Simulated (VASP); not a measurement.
# Ga2O3 (R-3c) in VASP: notebook

The runs below take Ga2O3 through single point, with PBE.

All numbers are computed with VASP 6.6.1; they aren't measurements. Logs are shortened: lines on timing, memory, paths and dates and some standing lists are left out, and cuts for length are marked.

## 1. The cell of the first run

It takes space group R-3c (No. 167, trigonal). The conventional cell has a = 4.985 Å, b = 4.985 Å, c = 13.308 Å, α = 90.00°, β = 90.00°, γ = 120.00°. Within 2.5 Å of Ga (site symmetry 3) lie 6 O at 1.92 to 2.07 Å. O (site symmetry 2) has 4 Ga at 1.92 to 2.07 Å within 2.5 Å.

## 2. Single point, PBE (uniaxial z strain -1.0%)

File INCAR:

```
PREC = Accurate
ENCUT = 1340
EDIFF = 1E-6
ISMEAR = -1
SIGMA = 0.02
LREAL = F
LASPH = T
NELM = 120
ALGO = Normal
ISIF = 2
LWAVE = F
LCHARG = T
GGA = PE
LELF = T
LVHAR = T
NBANDS = 55
GGA_COMPAT = F
```

File KPOINTS:

```
regular mesh
0
Gamma
  6 6 6
```

File POSCAR:

```
Ga2O3
1.0
    2.4922597440      1.4389068341      4.4358375795
   -2.4922597440      1.4389068341      4.4358375795
    0.0000000000     -2.8778136682      4.4358375795
Ga O
4 6
Direct
    0.8557868672      0.8557868672      0.8557868672
    0.3557868672      0.3557868672      0.3557868672
    0.1442131328      0.1442131328      0.1442131328
    0.6442131328      0.6442131328      0.6442131328
    0.4465234632      0.0534765368      0.7500000000
    0.0534765368      0.7500000000      0.4465234632
    0.5534765368      0.9465234632      0.2500000000
    0.2500000000      0.5534765368      0.9465234632
    0.9465234632      0.2500000000      0.5534765368
    0.7500000000      0.4465234632      0.0534765368
```

Potentials or basis: VASP PAW PBE potentials, release 64 (Ga_d, O_h).

Command:

```console
$ cat potpaw_PBE.64/Ga_d/POTCAR potpaw_PBE.64/O_h/POTCAR > POTCAR
$ mpirun -np 1 vasp_std > vasp.out
```

OUTCAR:

```text
PREC = Accurate
   ENCUT = 1340
   EDIFF = 1E-6
   ISMEAR = -1
   LREAL = F
   LASPH = T
   NELM = 120
   ISIF = 2
   GGA = PE

 ion  position               nearest neighbor table
   1  0.856  0.856  0.856-   8 1.92   7 1.92   9 1.92   5 2.07   6 2.07  10 2.07   4 2.82
   2  0.356  0.356  0.356-   6 1.92   5 1.92  10 1.92   7 2.07   9 2.07   8 2.07   3 2.82
   3  0.144  0.144  0.144-  10 1.92   5 1.92   6 1.92   7 2.07   9 2.07   8 2.07   2 2.82
   4  0.644  0.644  0.644-   9 1.92   7 1.92   8 1.92   5 2.07   6 2.07  10 2.07   1 2.82
   5  0.447  0.053  0.750-   2 1.92   3 1.92   1 2.07   4 2.07
   6  0.053  0.750  0.447-   2 1.92   3 1.92   1 2.07   4 2.07
   7  0.553  0.947  0.250-   1 1.92   4 1.92   3 2.07   2 2.07
   8  0.250  0.553  0.947-   1 1.92   4 1.92   3 2.07   2 2.07
   9  0.947  0.250  0.553-   4 1.92   1 1.92   3 2.07   2 2.07
  10  0.750  0.447  0.053-   3 1.92   2 1.92   1 2.07   4 2.07

  LATTYP: Found a trigonal (rhomboedric) cell.
 ALAT       =     5.2875766227
 COS(alpha) =     0.5556724384

  Lattice vectors:

 A1 = (   2.4922597440,   1.4389068341,   4.4358375795)
 A2 = (  -2.4922597440,   1.4389068341,   4.4358375795)
 A3 = (   0.0000000000,  -2.8778136682,   4.4358375795)

Analysis of symmetry for initial positions (statically):
=====================================================================
 Subroutine PRICEL returns:
 Original cell was already a primitive cell.

 Routine SETGRP: Setting up the symmetry group for a
 trigonal (rhombohedral) supercell.

 Subroutine GETGRP returns: Found 12 space group operations
 (whereof  6 operations were pure point group operations)
 out of a pool of 12 trial point group operations.

The static configuration has the point symmetry S_6 .
 The point group associated with its full space group is D_3d.

Analysis of symmetry for dynamics (positions and initial velocities):
=====================================================================
 Subroutine PRICEL returns:
 Original cell was already a primitive cell.

 Routine SETGRP: Setting up the symmetry group for a
 trigonal (rhombohedral) supercell.

 Subroutine GETGRP returns: Found 12 space group operations
 (whereof  6 operations were pure point group operations)
 out of a pool of 12 trial point group operations.

The dynamic configuration has the point symmetry S_6 .
 The point group associated with its full space group is D_3d.

 Subroutine INISYM returns: Found 12 space group operations
 (whereof  6 operations are pure point group operations),
 and found     1 'primitive' translations

----------------------------------------------------------------------------------------

                                     Primitive cell

  volume of cell :      95.4449

  direct lattice vectors                    reciprocal lattice vectors
     2.492259744  1.438906834  4.435837580     0.200621144  0.115828671  0.075145523
    -2.492259744  1.438906834  4.435837580    -0.200621144  0.115828671  0.075145523
     0.000000000 -2.877813668  4.435837580     0.000000000 -0.231657343  0.075145523

  length of vectors
     5.287576623  5.287576623  5.287576623     0.243540498  0.243540498  0.243540498

  position of ions in fractional coordinates (direct lattice)
     0.855786867  0.855786867  0.855786867
     0.355786867  0.355786867  0.355786867
     0.144213133  0.144213133  0.144213133
     0.644213133  0.644213133  0.644213133
     0.446523463  0.053476537  0.750000000
     0.053476537  0.750000000  0.446523463
     0.553476537  0.946523463  0.250000000
     0.250000000  0.553476537  0.946523463
     0.946523463  0.250000000  0.553476537
     0.750000000  0.446523463  0.053476537

  ion indices of the primitive-cell ions
   primitive index   ion index
                 1           1
                 2           2
                 3           3
                 4           4
                 5           5
                 6           6
                 7           7
                 8           8
                 9           9
                10          10

----------------------------------------------------------------------------------------

 KPOINTS: regular mesh

Automatic generation of k-mesh.
 Grid dimensions read from file:
 generate k-points for:    6    6    6

 Generating k-lattice:

  Cartesian coordinates                     Fractional coordinates (reciprocal lattice)
     0.033436857  0.019304779  0.012524254     0.166666667  0.000000000 -0.000000000
    -0.033436857  0.019304779  0.012524254     0.000000000  0.166666667 -0.000000000
     0.000000000 -0.038609557  0.012524254    -0.000000000 -0.000000000  0.166666667

  Length of vectors
     0.040590083  0.040590083  0.040590083

  Shift w.r.t. Gamma in fractional coordinates (k-lattice)
     0.000000000  0.000000000  0.000000000

 Subroutine IBZKPT returns following result:
 ===========================================

 Found     32 irreducible k-points:

 Following reciprocal coordinates:
            Coordinates               Weight
  0.000000  0.000000  0.000000      1.000000
  0.166667 -0.000000 -0.000000      6.000000
  0.333333  0.000000 -0.000000      6.000000
  0.500000 -0.000000  0.000000      3.000000
  0.166667  0.166667 -0.000000      6.000000
  0.333333  0.166667  0.000000     12.000000
[... 16 lines left out ...]
  0.500000  0.500000  0.166667      6.000000
 -0.333333  0.500000  0.166667     12.000000
 [... further k-points ...]
   k-points           NKPTS =     32   k-points in BZ     NKDIM =     32   number of bands    NBANDS=     55
   number of dos      NEDOS =    301   number of ions     NIONS =     10
   total plane-waves  NPLWV = 262144
   dimension x,y,z NGX =    64 NGY =   64 NGZ =   64
   dimension x,y,z NGXF=   128 NGYF=  128 NGZF=  128
   ions per type =               4   6
   NGX,Y,Z   is equivalent  to a cutoff of  20.12, 20.12, 20.12 a.u.
   NGXF,Y,Z  is equivalent  to a cutoff of  40.24, 40.24, 40.24 a.u.
 SYSTEM =  unknown system
   PREC   = accura    normal or accurate (medium, high low for compatibility)
   ISTART =      0    job   : 0-new  1-cont  2-samecut
   ICHARG =      2    charge: 1-file 2-atom 10-const
   ISPIN  =      1    spin polarized calculation?
   LNONCOLLINEAR =      F non collinear calculations
   LSORBIT =      F    spin-orbit coupling
   LASPH  =      T    aspherical Exc in radial PAW
   ENCUT  = 1340.0 eV  98.49 Ry    9.92 a.u.  15.78 15.78 15.78*2*pi/ulx,y,z
   NELM   =    120;   NELMIN=  2; NELMDL= -5     # of ELM steps
   EDIFF  = 0.1E-05   stopping-criterion for ELM
   LREAL  =      F    real-space projection
   EDIFFG = 0.1E-04   stopping-criterion for IOM
   NSW    =      0    number of steps for IOM
   IBRION =     -1    ionic relax: 0-MD 1-quasi-New 2-CG
   NFREE  =      0    steps in history (QN), initial steepest desc. (CG)
   ISIF   =      2    stress and relaxation
   ISYM   =      2    0-nonsym 1-usesym 2-fastsym
   POTIM  = 0.5000    time-step for ionic-motion
   TEBEG  =    0.0;   TEEND  =   0.0 temperature during run
   PSTRESS=    0.0 pullay stress
   NELECT =      88.0000    total number of electrons
   NUPDOWN=      -1.0000    fix difference up-down
   EMIN   =  10.00;   EMAX   =-10.00  energy-range for DOS
   EFERMI =   0.00;   METHOD = LEGACY
   ISMEAR =    -1;   SIGMA  =   0.02  broadening in eV -4-tet -1-fermi 0-gaus
   EFERMI_NEDOS =   21; number of points for ismear=-14 and -15
   IALGO  =     38    algorithm
   IMIX   =      4    mixing-type and parameters
     AMIX     =   0.40;   BMIX     =  1.00
     AMIX_MAG =   1.60;   BMIX_MAG =  1.00
  volume/ion in A,a.u.               =       9.54        64.41
  Fermi-wavevector in a.u.,A,eV,Ry     =   1.593375  3.011043 34.543084  2.538845
  Thomas-Fermi vector in A             =   2.691615
   LORBIT       =      0    0 simple, 1 ext, 2 COOP (PROOUT), +10 PAW based schemes
   GGA     = PE    functional components
   LHFCALC =     F    Hartree Fock is set to
   AEXX    =    0.0000 exact exchange contribution
   IVDW    =     0    specifies the selected vdW correction
   LEPSILON=     F    determine dielectric tensor
   LRPA    =     F    only Hartree local field effects (RPA)
 non-spin polarized calculation
  energy-cutoff  :     1340.00
  volume of cell :       95.44
 maximum number of plane-waves:     10680
   NGX = 31   NGY = 31   NGZ = 31

 number of electron      88.0000005 magnetization

 Free energy of the ion-electron system (eV)
  ---------------------------------------------------
  ext. energy  EPLUGINS =         0.00000000
  ---------------------------------------------------
  free energy    TOTEN  =       -59.23457033 eV

  energy without entropy =      -59.23457033  energy(sigma->0) =      -59.23457033

 E-fermi :   5.6210     XC(G=0): -12.2655

 val. band max:        5.1476174850   @ k =  -0.1667   0.1667   0.0000
 cond. band min:       8.0904411328   @ k =   0.0000   0.0000   0.0000
 fundamental gap:      2.9428236479
 Fermi energy:         5.6210144211

 k-point     1 :       0.0000    0.0000    0.0000
  band No.  band energies     occupation
      1     -13.9456      2.00000
      2     -11.8923      2.00000
      3     -11.8923      2.00000
      4     -11.8489      2.00000
      5     -11.8489      2.00000
      6     -11.8380      2.00000
[... 47 lines left out ...]
     54      16.4390      0.00000
     55      17.7047      0.00000

 k-point     2 :       0.1667   -0.0000   -0.0000
  band No.  band energies     occupation
      1     -13.8177      2.00000
      2     -12.0278      2.00000
      3     -11.9046      2.00000
      4     -11.9021      2.00000
      5     -11.8554      2.00000
      6     -11.8149      2.00000
[... 47 lines left out ...]
     54      17.0207      0.00000
     55      17.5163      0.00000

 k-point     3 :       0.3333    0.0000   -0.0000
  band No.  band energies     occupation
      1     -13.4592      2.00000
      2     -12.4204      2.00000
      3     -11.9409      2.00000
      4     -11.9329      2.00000
      5     -11.8567      2.00000
      6     -11.8296      2.00000
[... 1152 lines left out ...]
 k-point    23 :       0.5000    0.5000    0.1667
  band No.  band energies     occupation
      1     -13.0805      2.00000
      2     -12.4834      2.00000
      3     -12.1909      2.00000
      4     -11.9950      2.00000
      5     -11.9441      2.00000
      6     -11.8464      2.00000
[... 47 lines left out ...]
     54      17.4657      0.00000
     55      17.5795      0.00000

 k-point    24 :      -0.3333    0.5000    0.1667
  band No.  band energies     occupation
      1     -12.8842      2.00000
      2     -12.5619      2.00000
      3     -12.2608      2.00000
      4     -12.1265      2.00000
      5     -11.8827      2.00000
      6     -11.8350      2.00000
[... 47 lines left out ...]
     54      17.2995      0.00000
     55      17.6198      0.00000

 [... further k-points ...]
[... 5 lines left out ...]
  --------------------------------------------------------------------------------------
  -------------------------------------------------------------------------------------
  Total        7.2358155      7.2358155      7.8123544     -0.0000000     -0.0000000     -0.0000000
  in kB      121.4633360    121.4633361    131.1413518     -0.0000000     -0.0000000     -0.0000000
  external PRESSURE =     124.6893413 kB  Pullay stress =       0.0000000 kB

 VOLUME and BASIS-vectors are now :
 -----------------------------------------------------------------------------
  energy-cutoff  :     1340.00
  volume of cell :       95.44
      direct lattice vectors                 reciprocal lattice vectors
     2.492259744  1.438906834  4.435837580     0.200621144  0.115828671  0.075145523
    -2.492259744  1.438906834  4.435837580    -0.200621144  0.115828671  0.075145523
     0.000000000 -2.877813668  4.435837580     0.000000000 -0.231657343  0.075145523

 POSITION                                       TOTAL-FORCE (eV/Angst)
 -----------------------------------------------------------------------------------
      0.00000      0.00000     11.38839         0.000000      0.000000      0.091286
      0.00000      0.00000      4.73464         0.000000      0.000000      0.091286
      0.00000      0.00000      1.91912         0.000000      0.000000     -0.091286
      0.00000      0.00000      8.57287         0.000000     -0.000000     -0.091286
      0.97958     -1.43891      5.54480         0.010921     -0.000000      0.000000
     -1.73592     -0.12888      5.54480        -0.005461     -0.009458     -0.000000
     -0.97958      1.43891      7.76272        -0.010921      0.000000      0.000000
     -0.75634     -1.56779      7.76272         0.005461     -0.009458     -0.000000
      1.73592      0.12888      7.76272         0.005461      0.009458     -0.000000
      0.75634      1.56779      5.54480        -0.005461      0.009458     -0.000000
 -----------------------------------------------------------------------------------
    total drift:                               -0.000000     -0.000000      0.000000

  FREE ENERGIE OF THE ION-ELECTRON SYSTEM (eV)
  ---------------------------------------------------
  free  energy   TOTEN  =       -59.2345703317 eV

  energy  without entropy=      -59.2345703317  energy(sigma->0) =      -59.23457033
```

Wall time 10 min (1 thread of Intel Xeon 6975P-C (Granite Rapids), shared host); peak memory 0.85 GiB.

Results:

```yaml
Free_energy: -59.2346 eV
Pressure: 12.5 GPa
Largest_force: 0.091 eV/Å
Band_gap_on_the_k_mesh: 2.94 eV (least direct gap 3.22 eV)
```

Forces in eV/Å, atoms in the order of the input:
```
Ga   0.000  0.000  0.091
Ga   0.000  0.000  0.091
Ga   0.000  0.000 -0.091
Ga   0.000  0.000 -0.091
O    0.011  0.000  0.000
O   -0.005 -0.009  0.000
O   -0.011  0.000  0.000
O    0.005 -0.009  0.000
O    0.005  0.009  0.000
O   -0.005  0.009  0.000
```

Caveat: the cell differs from its parent crystal (uniaxial z strain -1.0%); the cell stands under pressure. A k mesh can miss the band edges.

(Part 1 of 2 ends here.)
